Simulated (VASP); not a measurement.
# Be (R-3m) in VASP: further runs

The runs below take Be through electric field gradients, with PBE.

Program: VASP 6.6.1. These are calculated values, not measurements. Logs are shortened: lines on timing, memory, paths and dates and some standing lists are left out, and cuts for length are marked.

**1. The cell of the first run**

The structure is trigonal, space group R-3m (No. 166). Conventional cell: a = 3.437 Å, b = 3.437 Å, c = 8.609 Å, α = 90.00°, β = 90.00°, γ = 120.00°. Be (site symmetry 3m) has 4 Be at 2.11 to 2.15 Å within 2.8 Å.

**2. Electric field gradients, PBE (equal xy, yz and zx shear strains of +1.5 %)**

INCAR reads:

```
PREC = Accurate
ENCUT = 520
EDIFF = 1E-8
ISMEAR = -1
SIGMA = 0.08
LREAL = False
LASPH = True
NELM = 120
ALGO = Normal
ISIF = 2
LWAVE = False
LCHARG = False
GGA = PE
LEFG = True
NBANDS = 9
GGA_COMPAT = False
```

KPOINTS reads:

```
regular mesh
0
Gamma
  13 13 13
```

POSCAR reads:

```
Be
1.0
    0.0367270264      2.4668319366      2.4668319366
    2.4668319366      0.0367270264      2.4668319366
    2.4668319366      2.4668319366      0.0367270264
Be
2
Direct
    0.0000000000      0.0000000000      0.0000000000
    0.2500000000      0.2500000000      0.2500000000
```

Potentials or basis: VASP PAW PBE potentials, release 64 (Be).

Started as:

```
> cat potpaw_PBE.64/Be/POTCAR > POTCAR
> mpirun -np 1 vasp_std > vasp.out
```

OUTCAR:

```text
PREC = Accurate
   ENCUT = 520
   EDIFF = 1E-8
   ISMEAR = -1
   LREAL = False
   LASPH = True
   NELM = 120
   ISIF = 2
   GGA = PE

 ion  position               nearest neighbor table
   1  0.000  0.000  0.000-   2 2.11   2 2.11   2 2.11   2 2.15
   2  0.250  0.250  0.250-   1 2.11   1 2.11   1 2.11   1 2.15

  LATTYP: Found a trigonal (rhomboedric) cell.
 ALAT       =     3.4888205000
 COS(alpha) =     0.5148312781

  Lattice vectors:

 A1 = (   0.0367270264,   2.4668319366,   2.4668319366)
 A2 = (   2.4668319366,   0.0367270264,   2.4668319366)
 A3 = (   2.4668319366,   2.4668319366,   0.0367270264)

Analysis of symmetry for initial positions (statically):
=====================================================================
 Subroutine PRICEL returns:
 Original cell was already a primitive cell.

 Routine SETGRP: Setting up the symmetry group for a
 trigonal (rhombohedral) supercell.

 Subroutine GETGRP returns: Found 12 space group operations
 (whereof  6 operations were pure point group operations)
 out of a pool of 12 trial point group operations.

The static configuration has the point symmetry C_3v.
 The point group associated with its full space group is D_3d.

Analysis of symmetry for dynamics (positions and initial velocities):
=====================================================================
 Subroutine PRICEL returns:
 Original cell was already a primitive cell.

 Routine SETGRP: Setting up the symmetry group for a
 trigonal (rhombohedral) supercell.

 Subroutine GETGRP returns: Found 12 space group operations
 (whereof  6 operations were pure point group operations)
 out of a pool of 12 trial point group operations.

The dynamic configuration has the point symmetry C_3v.
 The point group associated with its full space group is D_3d.

 Subroutine INISYM returns: Found 12 space group operations
 (whereof  6 operations are pure point group operations),
 and found     1 'primitive' translations

----------------------------------------------------------------------------------------

                                     Primitive cell

  volume of cell :      29.3522

  direct lattice vectors                    reciprocal lattice vectors
     0.036727026  2.466831937  2.466831937    -0.207272772  0.204232096  0.204232096
     2.466831937  0.036727026  2.466831937     0.204232096 -0.207272772  0.204232096
     2.466831937  2.466831937  0.036727026     0.204232096  0.204232096 -0.207272772

  length of vectors
     3.488820500  3.488820500  3.488820500     0.355504571  0.355504571  0.355504571

  position of ions in fractional coordinates (direct lattice)
     0.000000000  0.000000000  0.000000000
     0.250000000  0.250000000  0.250000000

  ion indices of the primitive-cell ions
   primitive index   ion index
                 1           1
                 2           2

----------------------------------------------------------------------------------------

 KPOINTS: regular mesh

Automatic generation of k-mesh.
 Grid dimensions read from file:
 generate k-points for:   13   13   13

 Generating k-lattice:

  Cartesian coordinates                     Fractional coordinates (reciprocal lattice)
    -0.015944059  0.015710161  0.015710161     0.076923077  0.000000000 -0.000000000
     0.015710161 -0.015944059  0.015710161     0.000000000  0.076923077 -0.000000000
     0.015710161  0.015710161 -0.015944059     0.000000000  0.000000000  0.076923077

  Length of vectors
     0.027346505  0.027346505  0.027346505

  Shift w.r.t. Gamma in fractional coordinates (k-lattice)
     0.000000000  0.000000000  0.000000000

 Subroutine IBZKPT returns following result:
 ===========================================

 Found    231 irreducible k-points:

 Following reciprocal coordinates:
            Coordinates               Weight
  0.000000  0.000000  0.000000      1.000000
  0.076923 -0.000000 -0.000000      6.000000
  0.153846 -0.000000 -0.000000      6.000000
  0.230769  0.000000 -0.000000      6.000000
  0.307692 -0.000000 -0.000000      6.000000
  0.384615  0.000000  0.000000      6.000000
[... 16 lines left out ...]
  0.384615  0.153846  0.000000     12.000000
  0.461538  0.153846 -0.000000     12.000000
 [... further k-points ...]
   k-points           NKPTS =    231   k-points in BZ     NKDIM =    231   number of bands    NBANDS=      9
   number of dos      NEDOS =    301   number of ions     NIONS =      2
   total plane-waves  NPLWV =  21952
   dimension x,y,z NGX =    28 NGY =   28 NGZ =   28
   dimension x,y,z NGXF=    56 NGYF=   56 NGZF=   56
   ions per type =               2
   NGX,Y,Z   is equivalent  to a cutoff of  13.34, 13.34, 13.34 a.u.
   NGXF,Y,Z  is equivalent  to a cutoff of  26.68, 26.68, 26.68 a.u.
 SYSTEM =  unknown system
   PREC   = accura    normal or accurate (medium, high low for compatibility)
   ISTART =      0    job   : 0-new  1-cont  2-samecut
   ICHARG =      2    charge: 1-file 2-atom 10-const
   ISPIN  =      1    spin polarized calculation?
   LNONCOLLINEAR =      F non collinear calculations
   LSORBIT =      F    spin-orbit coupling
   LASPH  =      T    aspherical Exc in radial PAW
   ENCUT  =  520.0 eV  38.22 Ry    6.18 a.u.   6.49  6.49  6.49*2*pi/ulx,y,z
   NELM   =    120;   NELMIN=  2; NELMDL= -5     # of ELM steps
   EDIFF  = 0.1E-07   stopping-criterion for ELM
   LREAL  =      F    real-space projection
   EDIFFG = 0.1E-06   stopping-criterion for IOM
   NSW    =      0    number of steps for IOM
   IBRION =     -1    ionic relax: 0-MD 1-quasi-New 2-CG
   NFREE  =      0    steps in history (QN), initial steepest desc. (CG)
   ISIF   =      2    stress and relaxation
   ISYM   =      2    0-nonsym 1-usesym 2-fastsym
   POTIM  = 0.5000    time-step for ionic-motion
   TEBEG  =    0.0;   TEEND  =   0.0 temperature during run
   PSTRESS=    0.0 pullay stress
   NELECT =       4.0000    total number of electrons
   NUPDOWN=      -1.0000    fix difference up-down
   EMIN   =  10.00;   EMAX   =-10.00  energy-range for DOS
   EFERMI =   0.00;   METHOD = LEGACY
   ISMEAR =    -1;   SIGMA  =   0.08  broadening in eV -4-tet -1-fermi 0-gaus
   EFERMI_NEDOS =   21; number of points for ismear=-14 and -15
   IALGO  =     38    algorithm
   IMIX   =      4    mixing-type and parameters
     AMIX     =   0.40;   BMIX     =  1.00
     AMIX_MAG =   1.60;   BMIX_MAG =  1.00
  volume/ion in A,a.u.               =      14.68        99.04
  Fermi-wavevector in a.u.,A,eV,Ry     =   0.842457  1.592014  9.656524  0.709735
  Thomas-Fermi vector in A             =   1.957167
   LORBIT       =      0    0 simple, 1 ext, 2 COOP (PROOUT), +10 PAW based schemes
   GGA     = PE    functional components
   LHFCALC =     F    Hartree Fock is set to
   AEXX    =    0.0000 exact exchange contribution
   IVDW    =     0    specifies the selected vdW correction
   LEPSILON=     F    determine dielectric tensor
   LRPA    =     F    only Hartree local field effects (RPA)
 non-spin polarized calculation
  energy-cutoff  :      520.00
  volume of cell :       29.35
 maximum number of plane-waves:       809
 NGX is ok and might be reduce to    28
   NGX = 13   NGY = 13   NGZ = 13

 number of electron       4.0000000 magnetization

 Free energy of the ion-electron system (eV)
  ---------------------------------------------------
  ext. energy  EPLUGINS =         0.00000000
  ---------------------------------------------------
  free energy    TOTEN  =        -4.27447583 eV

  energy without entropy =       -4.25638877  energy(sigma->0) =       -4.26543230

 E-fermi :   1.7725     XC(G=0):  -8.5482

 val. band max:        1.7643875227   @ k =   0.3846   0.3846   0.1538
 cond. band min:       1.7772718337   @ k =  -0.3077   0.4615   0.1538
 fundamental gap:      0.0128843110
 Fermi energy:         1.7725058142

 k-point     1 :       0.0000    0.0000    0.0000
  band No.  band energies     occupation
      1      -5.5061      2.00000
      2       6.4747      0.00000
      3       6.5899      0.00000
      4       6.5899      0.00000
      5       8.7953      0.00000
      6       9.2261      0.00000
      7       9.2261      0.00000
      8      15.8218      0.00000
      9      16.1684      0.00000
[... 265 lines left out ...]
 k-point    24 :       0.4615    0.1538   -0.0000
  band No.  band energies     occupation
      1      -2.6752      2.00000
      2      -0.0454      2.00000
      3       3.8790      0.00000
      4       3.9597      0.00000
      5       9.2880      0.00000
      6      11.7567      0.00000
      7      12.6796      0.00000
      8      14.1223      0.00000
      9      16.9385      0.00000

 [... further k-points ...]

------------------------ aborting loop because EDIFF is reached ----------------------------------------

  FORCE on cell =-STRESS in cart. coord.  units (eV):
  Direction    XX          YY          ZZ          XY          YZ          ZX
  --------------------------------------------------------------------------------------
  -------------------------------------------------------------------------------------
  Total        0.0071633      0.0071633      0.0071633     -0.0401875     -0.0401875     -0.0401875
  in kB        0.3910060      0.3910060      0.3910060     -2.1936154     -2.1936154     -2.1936154
  external PRESSURE =       0.3910060 kB  Pullay stress =       0.0000000 kB

 VOLUME and BASIS-vectors are now :
 -----------------------------------------------------------------------------
  energy-cutoff  :      520.00
  volume of cell :       29.35
      direct lattice vectors                 reciprocal lattice vectors
     0.036727026  2.466831937  2.466831937    -0.207272772  0.204232096  0.204232096
     2.466831937  0.036727026  2.466831937     0.204232096 -0.207272772  0.204232096
     2.466831937  2.466831937  0.036727026     0.204232096  0.204232096 -0.207272772

 POSITION                                       TOTAL-FORCE (eV/Angst)
 -----------------------------------------------------------------------------------
      0.00000      0.00000      0.00000         0.111021      0.111021      0.111021
      1.24260      1.24260      1.24260        -0.111021     -0.111021     -0.111021
 -----------------------------------------------------------------------------------
    total drift:                                0.000000      0.000000     -0.000000

  FREE ENERGIE OF THE ION-ELECTRON SYSTEM (eV)
  ---------------------------------------------------
  free  energy   TOTEN  =        -4.2744758252 eV

  energy  without entropy=       -4.2563887736  energy(sigma->0) =       -4.26543230

 Electric field gradients (V/A^2)
---------------------------------------------------------------------
 ion       V_xx      V_yy      V_zz      V_xy      V_xz      V_yz
---------------------------------------------------------------------
   1      -0.000     0.000     0.000     0.075     0.075     0.075
   2      -0.000     0.000     0.000     0.075     0.075     0.075
---------------------------------------------------------------------

 Electric field gradients after diagonalization (V/A^2)
 (convention: |V_zz| > |V_xx| > |V_yy|)
----------------------------------------------------------------------
 ion       V_xx      V_yy      V_zz     asymmetry (V_yy - V_xx)/ V_zz
----------------------------------------------------------------------
   1      -0.075    -0.075     0.149       0.000
   2      -0.075    -0.075     0.149       0.000
----------------------------------------------------------------------

           NMR quadrupolar parameters

 Cq : quadrupolar parameter    Cq=e*Q*V_zz/h
 eta: asymmetry parameters     (V_yy - V_xx)/ V_zz
 Q  : nuclear electric quadrupole moment in mb (millibarn)
----------------------------------------------------------------------
 ion       Cq(MHz)       eta       Q (mb)
----------------------------------------------------------------------
   1       0.000       0.000       1.000
   2       0.000       0.000       1.000
----------------------------------------------------------------------
```

It took 52 s on 1 thread of Intel Xeon 8481C, shared host; peak memory 0.19 GiB.

What came out:

```
Free energy                             : -4.2745 eV
Pressure                                : 0.0 GPa
Largest force                           : 0.192 eV/Å
Band gap on the k mesh                  : zero (bands 2 and 3 overlap by 6.05 eV)
Largest electric field gradient by atom : Be +0.15 V/Å²
```

Forces on the atoms (eV/Å):
```
Be   0.111  0.111  0.111
Be  -0.111 -0.111 -0.111
```

Caveat: the cell differs from its parent crystal (equal xy, yz and zx shear strains of +1.5 %); without QUAD_EFG the Cq values of the log hold for a quadrupole moment of 1 mb, not for the nuclei.

**3. Electric field gradients, PBE (equal xy, yz and zx shear strains of +1.5 %)**

INCAR reads:

```
SYSTEM = Be
PREC = Accurate
ENCUT = 520
EDIFF = 1E-8
ISMEAR = -1
SIGMA = 0.08
LREAL = .FALSE.
LASPH = .TRUE.
NELM = 120
ALGO = Normal
ISIF = 2
LWAVE = .FALSE.
LCHARG = .FALSE.
GGA = PE
LEFG = .TRUE.
NBANDS = 9
GGA_COMPAT = .FALSE.
```

KPOINTS reads:

```
regular mesh
0
G
  13 13 13
  0 0 0
```

POSCAR is that of step 2.

Potentials or basis: VASP PAW PBE potentials, release 64 (Be).

Started as:

```
> cat potpaw_PBE.64/Be/POTCAR > POTCAR
> mpirun -np 1 vasp_std > vasp.out
```

OUTCAR:

```text
SYSTEM = Be
   PREC = Accurate
   ENCUT = 520
   EDIFF = 1E-8
   ISMEAR = -1
   LREAL = .FALSE.
   LASPH = .TRUE.
   NELM = 120
   ISIF = 2
   GGA = PE

 ion  position               nearest neighbor table
   1  0.000  0.000  0.000-   2 2.11   2 2.11   2 2.11   2 2.15
   2  0.250  0.250  0.250-   1 2.11   1 2.11   1 2.11   1 2.15

  LATTYP: Found a trigonal (rhomboedric) cell.
 ALAT       =     3.4888205000
 COS(alpha) =     0.5148312781

  Lattice vectors:

[... 502 lines left out ...]

  FREE ENERGIE OF THE ION-ELECTRON SYSTEM (eV)
  ---------------------------------------------------
  free  energy   TOTEN  =        -4.2744758252 eV

  energy  without entropy=       -4.2563887736  energy(sigma->0) =       -4.26543230

 Electric field gradients (V/A^2)
---------------------------------------------------------------------
 ion       V_xx      V_yy      V_zz      V_xy      V_xz      V_yz
---------------------------------------------------------------------
   1      -0.000     0.000     0.000     0.075     0.075     0.075
   2      -0.000     0.000     0.000     0.075     0.075     0.075
---------------------------------------------------------------------

 Electric field gradients after diagonalization (V/A^2)
 (convention: |V_zz| > |V_xx| > |V_yy|)
----------------------------------------------------------------------
 ion       V_xx      V_yy      V_zz     asymmetry (V_yy - V_xx)/ V_zz
----------------------------------------------------------------------
   1      -0.075    -0.075     0.149       0.000
   2      -0.075    -0.075     0.149       0.000
----------------------------------------------------------------------

           NMR quadrupolar parameters

 Cq : quadrupolar parameter    Cq=e*Q*V_zz/h
 eta: asymmetry parameters     (V_yy - V_xx)/ V_zz
 Q  : nuclear electric quadrupole moment in mb (millibarn)
----------------------------------------------------------------------
 ion       Cq(MHz)       eta       Q (mb)
----------------------------------------------------------------------
   1       0.000       0.000       1.000
   2       0.000       0.000       1.000
----------------------------------------------------------------------
```

OSZICAR:

```text
N       E                     dE             d eps       ncg     rms          rms(c)
DAV:   1    -0.503938947825E+00   -0.50394E+00   -0.16536E+03  4158   0.342E+02
DAV:   2    -0.424591497497E+01   -0.37420E+01   -0.35932E+01  6099   0.400E+01
DAV:   3    -0.430898102142E+01   -0.63066E-01   -0.62830E-01  5164   0.395E+00
DAV:   4    -0.430908526882E+01   -0.10425E-03   -0.10424E-03  5760   0.175E-01
DAV:   5    -0.430908533084E+01   -0.62016E-07   -0.61960E-07  5167   0.358E-03    0.837E-01
DAV:   6    -0.428462320973E+01    0.24462E-01   -0.82560E-03  5942   0.535E-01    0.500E-01
DAV:   7    -0.427446876829E+01    0.10154E-01   -0.11864E-02  6153   0.621E-01    0.436E-02
DAV:   8    -0.427447923790E+01   -0.10470E-04   -0.19992E-04  4831   0.709E-02    0.954E-03
DAV:   9    -0.427447536617E+01    0.38717E-05   -0.48851E-06  4860   0.143E-02    0.397E-03
DAV:  10    -0.427447587968E+01   -0.51351E-06   -0.13689E-06  4938   0.841E-03    0.451E-04
DAV:  11    -0.427447584029E+01    0.39391E-07   -0.15250E-08  5136   0.900E-04    0.268E-04
DAV:  12    -0.427447582423E+01    0.16065E-07   -0.67694E-09  4109   0.553E-04    0.250E-05
DAV:  13    -0.427447582523E+01   -0.99745E-09   -0.12456E-10  2437   0.721E-05
   1 F= -.42744758E+01 E0= -.42654323E+01  d E =-.180871E-01
```

stdout:

```text
POSCAR found type information on POSCAR Be
 POSCAR found :  1 types and       2 ions
 scaLAPACK will be used
 LDA part: xc-table for (Slater+PW92), standard interpolation
 POSCAR, INCAR and KPOINTS ok, starting setup
 FFT: planning ... GRIDC
 FFT: planning ... GRID_SOFT
 FFT: planning ... GRID
 WAVECAR not read
 entering main loop
ion   1

ion   2
```

Run time: 59 s. Hardware: 1 thread of Intel Xeon 8481C, shared host; peak memory 0.19 GiB.

What came out:

```yaml
Free_energy: -4.2745 eV
Pressure: 0.0 GPa
Largest_force: 0.192 eV/Å
Band_gap_on_the_k_mesh: zero (bands 2 and 3 overlap by 6.05 eV)
Largest_electric_field_gradient_by_atom: Be +0.15 V/Å²
```

Forces in eV/Å, atoms in the order of the input:
```
Be   0.111  0.111  0.111
Be  -0.111 -0.111 -0.111
```

Levels at points of the mesh, in eV from the Fermi level:
```tsv
k point	band 1	band 2	band 3	band 4	band 5
(0.00, 0.00, 0.00)	-7.28	4.70	4.82	4.82	7.02
```

Caveat: the cell differs from its parent crystal (equal xy, yz and zx shear strains of +1.5 %); without QUAD_EFG the Cq values of the log hold for a quadrupole moment of 1 mb, not for the nuclei.
